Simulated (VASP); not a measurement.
# AlFe2 (Fd-3m) in VASP: notebook

AlFe2 is run at these levels: PBEsol; tasks: single point.

Program: VASP 6.6.1. These are calculated values, not measurements. Logs are shortened: lines on timing, memory, paths and dates and some standing lists are left out, and cuts for length are marked.

## Step 1: The cell of the first run

The structure is cubic, space group Fd-3m (No. 227). Conventional cell: a = 6.703 Å, b = 6.703 Å, c = 6.703 Å, α = 90.00°, β = 90.00°, γ = 90.00°. Al (site symmetry -43m) has 12 Fe at 2.78 Å and 4 Al at 2.90 Å within 3.7 Å. Within 3.1 Å of Fe (site symmetry -3m) lie 6 Fe at 2.37 Å and 6 Al at 2.78 Å.

## Step 2: Single point, PBEsol, collinear spin

File INCAR:

```
SYSTEM = AlFe2
PREC = Accurate
ENCUT = 520
EDIFF = 1E-6
ISMEAR = 0
SIGMA = 0.1
LREAL = .FALSE.
LASPH = .TRUE.
NELM = 150
ALGO = Normal
ISIF = 2
LWAVE = .FALSE.
LCHARG = .TRUE.
ISPIN = 2
MAGMOM = -0.1 -0.1 2.11 2.11 2.11 2.11
LORBIT = 11
NUPDOWN = 7.5
LMAXMIX = 4
GGA = PS
LELF = .TRUE.
LVHAR = .TRUE.
NBANDS = 32
```

File KPOINTS:

```
regular mesh
0
G
  10 10 10
  0 0 0
```

File POSCAR:

```
AlFe2
1.0
    0.0000000000      3.3513150000      3.3513150000
    3.3513150000      0.0000000000      3.3513150000
    3.3513150000      3.3513150000      0.0000000000
Al Fe
2 4
Direct
    0.2500000000      0.2500000000      0.2500000000
    0.0000000000      0.0000000000      0.0000000000
    0.6250000000      0.1250000000      0.6250000000
    0.6250000000      0.6250000000      0.1250000000
    0.1250000000      0.6250000000      0.6250000000
    0.6250000000      0.6250000000      0.6250000000
```

Potentials or basis: VASP PAW PBE potentials, release 64 (Al, Fe).

Command:

```
> cat potpaw_PBE.64/Al/POTCAR potpaw_PBE.64/Fe/POTCAR > POTCAR
> mpirun -np 1 vasp_std > vasp.out
```

OUTCAR:

```text
SYSTEM = AlFe2
   PREC = Accurate
   ENCUT = 520
   EDIFF = 1E-6
   ISMEAR = 0
   LREAL = .FALSE.
   LASPH = .TRUE.
   NELM = 150
   ISIF = 2
   ISPIN = 2
   LORBIT = 11
   NUPDOWN = 7.5
   GGA = PS

 ion  position               nearest neighbor table
   1  0.250  0.250  0.250-   3 2.78   4 2.78   5 2.78   3 2.78   5 2.78   6 2.78   4 2.78   5 2.78
                             6 2.78   3 2.78   4 2.78   6 2.78   2 2.90   2 2.90   2 2.90   2 2.90
   2  0.000  0.000  0.000-   3 2.78   4 2.78   6 2.78   4 2.78   5 2.78   6 2.78   3 2.78   5 2.78
                             6 2.78   3 2.78   4 2.78   5 2.78   1 2.90   1 2.90   1 2.90   1 2.90
   3  0.625  0.125  0.625-   6 2.37   4 2.37   4 2.37   5 2.37   6 2.37   5 2.37   1 2.78   1 2.78
                             2 2.78   1 2.78   2 2.78   2 2.78
   4  0.625  0.625  0.125-   6 2.37   3 2.37   5 2.37   6 2.37   3 2.37   5 2.37   1 2.78   2 2.78
                             2 2.78   1 2.78   2 2.78   1 2.78
   5  0.125  0.625  0.625-   6 2.37   4 2.37   3 2.37   3 2.37   4 2.37   6 2.37   1 2.78   2 2.78
                             1 2.78   2 2.78   1 2.78   2 2.78
   6  0.625  0.625  0.625-   3 2.37   4 2.37   5 2.37   4 2.37   3 2.37   5 2.37   2 2.78   1 2.78
                             2 2.78   1 2.78   2 2.78   1 2.78

  LATTYP: Found a face centered cubic cell.
 ALAT       =     6.7026300000

  Lattice vectors:

 A1 = (   0.0000000000,   3.3513150000,   3.3513150000)
 A2 = (   3.3513150000,   0.0000000000,   3.3513150000)
 A3 = (   3.3513150000,   3.3513150000,   0.0000000000)

Analysis of symmetry for initial positions (statically):
=====================================================================
 Subroutine PRICEL returns:
 Original cell was already a primitive cell.

 Routine SETGRP: Setting up the symmetry group for a
 face centered cubic supercell.

 Subroutine GETGRP returns: Found 48 space group operations
 (whereof 24 operations were pure point group operations)
 out of a pool of 48 trial point group operations.

The static configuration has the point symmetry T_d .
 The point group associated with its full space group is O_h .

Analysis of symmetry for dynamics (positions and initial velocities):
=====================================================================
 Subroutine PRICEL returns:
 Original cell was already a primitive cell.

 Routine SETGRP: Setting up the symmetry group for a
 face centered cubic supercell.

 Subroutine GETGRP returns: Found 48 space group operations
 (whereof 24 operations were pure point group operations)
 out of a pool of 48 trial point group operations.

The dynamic configuration has the point symmetry T_d .
 The point group associated with its full space group is O_h .

Analysis of structural, dynamic, and magnetic symmetry:
=====================================================================
 Subroutine PRICEL returns:
 Original cell was already a primitive cell.

 Routine SETGRP: Setting up the symmetry group for a
 face centered cubic supercell.

 Subroutine GETGRP returns: Found 48 space group operations
 (whereof 24 operations were pure point group operations)
 out of a pool of 48 trial point group operations.

The overall configuration has the point symmetry T_d .
 The point group associated with its full space group is O_h .

 Subroutine INISYM returns: Found 48 space group operations
 (whereof 24 operations are pure point group operations),
 and found     1 'primitive' translations

----------------------------------------------------------------------------------------

                                     Primitive cell

  volume of cell :      75.2793

  direct lattice vectors                    reciprocal lattice vectors
     0.000000000  3.351315000  3.351315000    -0.149195167  0.149195167  0.149195167
     3.351315000  0.000000000  3.351315000     0.149195167 -0.149195167  0.149195167
     3.351315000  3.351315000  0.000000000     0.149195167  0.149195167 -0.149195167

  length of vectors
     4.739475125  4.739475125  4.739475125     0.258413609  0.258413609  0.258413609

  position of ions in fractional coordinates (direct lattice)
     0.250000000  0.250000000  0.250000000
     0.000000000  0.000000000  0.000000000
     0.625000000  0.125000000  0.625000000
     0.625000000  0.625000000  0.125000000
     0.125000000  0.625000000  0.625000000
[... 65 lines left out ...]
   number of dos      NEDOS =    301   number of ions     NIONS =      6
   total plane-waves  NPLWV =  46656
   dimension x,y,z NGX =    36 NGY =   36 NGZ =   36
   dimension x,y,z NGXF=    72 NGYF=   72 NGZF=   72
   ions per type =               2   4
   NGX,Y,Z   is equivalent  to a cutoff of  12.63, 12.63, 12.63 a.u.
   NGXF,Y,Z  is equivalent  to a cutoff of  25.26, 25.26, 25.26 a.u.
 SYSTEM =  AlFe2
   PREC   = accura    normal or accurate (medium, high low for compatibility)
   ISTART =      0    job   : 0-new  1-cont  2-samecut
   ICHARG =      2    charge: 1-file 2-atom 10-const
   ISPIN  =      2    spin polarized calculation?
   LNONCOLLINEAR =      F non collinear calculations
   LSORBIT =      F    spin-orbit coupling
   LASPH  =      T    aspherical Exc in radial PAW
   ENCUT  =  520.0 eV  38.22 Ry    6.18 a.u.   8.81  8.81  8.81*2*pi/ulx,y,z
   NELM   =    150;   NELMIN=  2; NELMDL= -5     # of ELM steps
   EDIFF  = 0.1E-05   stopping-criterion for ELM
   LREAL  =      F    real-space projection
   EDIFFG = 0.1E-04   stopping-criterion for IOM
   NSW    =      0    number of steps for IOM
   IBRION =     -1    ionic relax: 0-MD 1-quasi-New 2-CG
   NFREE  =      0    steps in history (QN), initial steepest desc. (CG)
   ISIF   =      2    stress and relaxation
   ISYM   =      2    0-nonsym 1-usesym 2-fastsym
   POTIM  = 0.5000    time-step for ionic-motion
   TEBEG  =    0.0;   TEEND  =   0.0 temperature during run
   PSTRESS=    0.0 pullay stress
   NELECT =      38.0000    total number of electrons
   NUPDOWN=       7.5000    fix difference up-down
   EMIN   =  10.00;   EMAX   =-10.00  energy-range for DOS
   EFERMI =   0.00;   METHOD = LEGACY
   ISMEAR =     0;   SIGMA  =   0.10  broadening in eV -4-tet -1-fermi 0-gaus
   EFERMI_NEDOS =   21; number of points for ismear=-14 and -15
   IALGO  =     38    algorithm
   IMIX   =      4    mixing-type and parameters
     AMIX     =   0.40;   BMIX     =  1.00
     AMIX_MAG =   1.60;   BMIX_MAG =  1.00
  volume/ion in A,a.u.               =      12.55        84.67
  Fermi-wavevector in a.u.,A,eV,Ry     =   1.303499  2.463256 23.117799  1.699110
  Thomas-Fermi vector in A             =   2.434497
   LORBIT       =     11    0 simple, 1 ext, 2 COOP (PROOUT), +10 PAW based schemes
   GGA     = PS    functional components
   LHFCALC =     F    Hartree Fock is set to
   AEXX    =    0.0000 exact exchange contribution
   IVDW    =     0    specifies the selected vdW correction
   LEPSILON=     F    determine dielectric tensor
   LRPA    =     F    only Hartree local field effects (RPA)
 spin polarized calculation
 Gauss-broadening in eV      SIGMA  =   0.10
  energy-cutoff  :      520.00
  volume of cell :       75.28
 maximum number of plane-waves:      2085
   NGX = 17   NGY = 17   NGZ = 17

 number of electron      37.9999970 magnetization       7.5000415

 Free energy of the ion-electron system (eV)
  ---------------------------------------------------
  ext. energy  EPLUGINS =         0.00000000
  ---------------------------------------------------
  free energy    TOTEN  =       -44.56152893 eV

  energy without entropy =      -44.53289760  energy(sigma->0) =      -44.54721327

 E-fermi :   6.8815     XC(G=0): -12.1977

 val. band max:        6.9765209883   @ k =   0.3000   0.3000   0.0000
 cond. band min:       6.8890926166   @ k =   0.5000   0.5000   0.0000
 fundamental gap:     -0.0874283716
 Fermi energy:         6.9924144110

 spin component 1

 k-point     1 :       0.0000    0.0000    0.0000
  band No.  band energies     occupation
      1      -2.9268      1.00000
      2       1.2861      1.00000
      3       2.4237      1.00000
      4       2.4237      1.00000
      5       2.4237      1.00000
      6       2.9853      1.00000
[... 805 lines left out ...]
     30      13.7865      0.00000
     31      14.7178      0.00000

 [... further k-points ...]

 spin component 2

 k-point     1 :       0.0000    0.0000    0.0000
  band No.  band energies     occupation
      1      -2.8713      1.00000
      2       2.5278      1.00000
      3       3.5474      1.00000
      4       3.5474      1.00000
      5       3.5474      1.00000
      6       4.0855      1.00000
[... 805 lines left out ...]
     30      14.1726      0.00000
     31      15.1963      0.00000

 [... further k-points ...]

 [bands above 31 left out]

------------------------ aborting loop because EDIFF is reached ----------------------------------------

  FORCE on cell =-STRESS in cart. coord.  units (eV):
  Direction    XX          YY          ZZ          XY          YZ          ZX
  --------------------------------------------------------------------------------------
  -------------------------------------------------------------------------------------
  Total       -2.5796815     -2.5796815     -2.5796815      0.0000000     -0.0000000      0.0000000
  in kB      -54.9036127    -54.9036127    -54.9036127      0.0000000     -0.0000000      0.0000000
  external PRESSURE =     -54.9036127 kB  Pullay stress =       0.0000000 kB

 VOLUME and BASIS-vectors are now :
 -----------------------------------------------------------------------------
  energy-cutoff  :      520.00
  volume of cell :       75.28
      direct lattice vectors                 reciprocal lattice vectors
     0.000000000  3.351315000  3.351315000    -0.149195167  0.149195167  0.149195167
     3.351315000  0.000000000  3.351315000     0.149195167 -0.149195167  0.149195167
     3.351315000  3.351315000  0.000000000     0.149195167  0.149195167 -0.149195167

 POSITION                                       TOTAL-FORCE (eV/Angst)
 -----------------------------------------------------------------------------------
      1.67566      1.67566      1.67566         0.000000     -0.000000      0.000000
      0.00000      0.00000      0.00000        -0.000000     -0.000000     -0.000000
      2.51349      4.18914      2.51349         0.000000      0.000000      0.000000
      2.51349      2.51349      4.18914         0.000000      0.000000      0.000000
      4.18914      2.51349      2.51349         0.000000      0.000000      0.000000
      4.18914      4.18914      4.18914         0.000000      0.000000      0.000000
 -----------------------------------------------------------------------------------
    total drift:                                0.000000      0.000000      0.000000

  FREE ENERGIE OF THE ION-ELECTRON SYSTEM (eV)
  ---------------------------------------------------
  free  energy   TOTEN  =       -44.5615289309 eV

  energy  without entropy=      -44.5328976002  energy(sigma->0) =      -44.54721327

 total charge

# of ion       s       p       d       tot
------------------------------------------
    1        0.370   0.354   0.000   0.724
    2        0.370   0.354   0.000   0.724
    3        0.512   0.572   6.329   7.412
    4        0.512   0.572   6.329   7.412
    5        0.512   0.572   6.329   7.412
    6        0.512   0.572   6.329   7.412
--------------------------------------------------
tot          2.786   2.996  25.315  31.097

 magnetization (x)

# of ion       s       p       d       tot
------------------------------------------
    1       -0.004  -0.040   0.000  -0.044
    2       -0.004  -0.040   0.000  -0.044
    3       -0.003  -0.015   1.931   1.913
    4       -0.003  -0.015   1.931   1.913
    5       -0.003  -0.015   1.931   1.913
    6       -0.003  -0.015   1.931   1.913
--------------------------------------------------
tot         -0.019  -0.140   7.725   7.565
```

Run time: 6.4 min. Hardware: 1 thread of Intel Xeon 8259CL, shared host; peak memory 0.34 GiB.

What came out:

```
Free energy                                           : -44.5615 eV
Pressure                                              : -5.5 GPa
Net moment                                            : 7.50 μB per cell
Site moments                                          : Al -0.04; Fe +1.91 μB
Valence electrons inside the program's atomic spheres : Al 0.72; Fe 7.41
```

Caveat: the cell stands under tension; the PAW data sets were made with another functional, which shifts forces and pressure a little; the total moment is fixed, so each spin has its own Fermi level and the state may be an excited one.

## Step 3: Single point, PBEsol, collinear spin, ferromagnetic start

File INCAR:

```
PREC = Accurate
ENCUT = 520
EDIFF = 1E-6
ISMEAR = 0
SIGMA = 0.1
LREAL = F
LASPH = T
NELM = 150
ALGO = Normal
ISIF = 2
LWAVE = F
LCHARG = F
ISPIN = 2
MAGMOM = -0.03 -0.03 2.65 2.65 2.65 2.65
LORBIT = 11
NUPDOWN = 10.0
LMAXMIX = 4
GGA = PS
NBANDS = 32
```

File KPOINTS:

```
Automatic mesh
0
Gamma
  10 10 10
```

POSCAR is that of step 2.

Potentials or basis: VASP PAW PBE potentials, release 64 (Al, Fe).

Command:

```
> cat potpaw_PBE.64/Al/POTCAR potpaw_PBE.64/Fe/POTCAR > POTCAR
> mpirun -np 1 vasp_std > vasp.out
```

Run time: 5.5 min. Hardware: 1 thread of Intel Xeon 8259CL, shared host; peak memory 0.34 GiB.

It converged, with:

```
Free energy                                           : -44.0068 eV
Pressure                                              : 3.0 GPa
Net moment                                            : 10.00 μB per cell
Site moments                                          : Al -0.02; Fe +2.45 μB
Valence electrons inside the program's atomic spheres : Al 0.74; Fe 7.40
```

Caveat: the cell stands under pressure; the PAW data sets were made with another functional, which shifts forces and pressure a little; the total moment is fixed, so each spin has its own Fermi level and the state may be an excited one.
